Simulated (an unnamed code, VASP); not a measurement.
# One calculation of Zr, two programs

The input INCAR:

```
PREC = Accurate
ENCUT = 520
EDIFF = 1E-6
ISMEAR = -1
SIGMA = 0.1
LREAL = F
LASPH = T
NELM = 100
ALGO = Normal
ISIF = 2
LWAVE = F
LCHARG = F
GGA = PS
NBANDS = 32
```

File KPOINTS:

```
regular mesh
0
Gamma
  13 13 4
```

File POSCAR:

```
Zr
1.0
    3.2108314307      0.0000000000      0.0000000000
   -1.6054157153      2.7806615862      0.0000000000
    0.0000000000      0.0000000000     10.4634505253
Zr
4
Direct
    1.0000000000      0.0000000000      0.0000000000
    0.0000000000      0.0000000000      0.5000000000
    0.3333333333      0.6666666667      0.2500000000
    0.6666666667      0.3333333333      0.7500000000
```

Input for the unnamed code:

```yaml
crystal:
  lattice:
    - [3.2108314307, 0.0, 0.0]
    - [-1.6054157153, 2.7806615862, 0.0]
    - [0.0, 0.0, 10.4634505253]
  atoms:
    - { symbol: Zr, position: [1.0, 0.0, 0.0] }
    - { symbol: Zr, position: [0.0, 0.0, 0.5] }
    - { symbol: Zr, position: [0.3333333333, 0.6666666667, 0.25] }
    - { symbol: Zr, position: [0.6666666667, 0.3333333333, 0.75] }
hamiltonian:
  xc: pbesol
  pseudopotentials:
    kind: paw
    paw:
      Zr: "pseudopotentials/Zr.paw"
basis:
  ecutwfc: 420
  fft_grid_basis: typed
kpoints:
  mp_grid: { grid: [13, 13, 4], shift: [0, 0, 0] }
magnetization:
  spin_polarized: false
scf:
  occupations: { method: fermi_dirac, width: 0.1 }
  lower_state_search: "off"
output:
  stress: true
```

Alike in both runs: task single point; functional PBEsol; k mesh 13 × 13 × 4; occupations fermi-dirac, width 0.1 eV; no spin polarisation.

|  | VASP | unnamed code |
| --- | --- | --- |
| version | VASP 6.6.1 | unnamed code |
| potentials or method | VASP PAW PBE potentials, release 64 (Zr_sv) | plane waves (420 eV) with PAW, scalar-relativistic |
| plane-wave cutoff (eV) | 520 | 420 |
| valence electrons in the cell | 48 | 48 |

|  | VASP | unnamed code | unnamed code less VASP |
| --- | --- | --- | --- |
| pressure (GPa) | -3.4 | -3.5 | -0.05 |
| traceless stress, the component that is largest in VASP (GPa) | -0.30 | -0.29 | +0.004 |

VASP's potentials were made for PBE, not for PBEsol, and the unnamed code warns of the same on its side. With one functional, cell and mesh, what is left measures potentials, basis and numerics.

Time and hardware:

|  | unnamed code | VASP |
| --- | --- | --- |
| wall time | 2.6 s | not given |
| run on | 2 threads | 1 core |
| processor | Intel Xeon 6975P-C (Granite Rapids) | Intel Xeon 6975P-C (Granite Rapids) |
| launch command | not recorded | `mpirun -np 1 vasp_std > vasp.out` |

Each time is that of a single run on a host shared with other jobs, which can slow it. A run may also have computed things that aren't shown. The unnamed code was a development build.
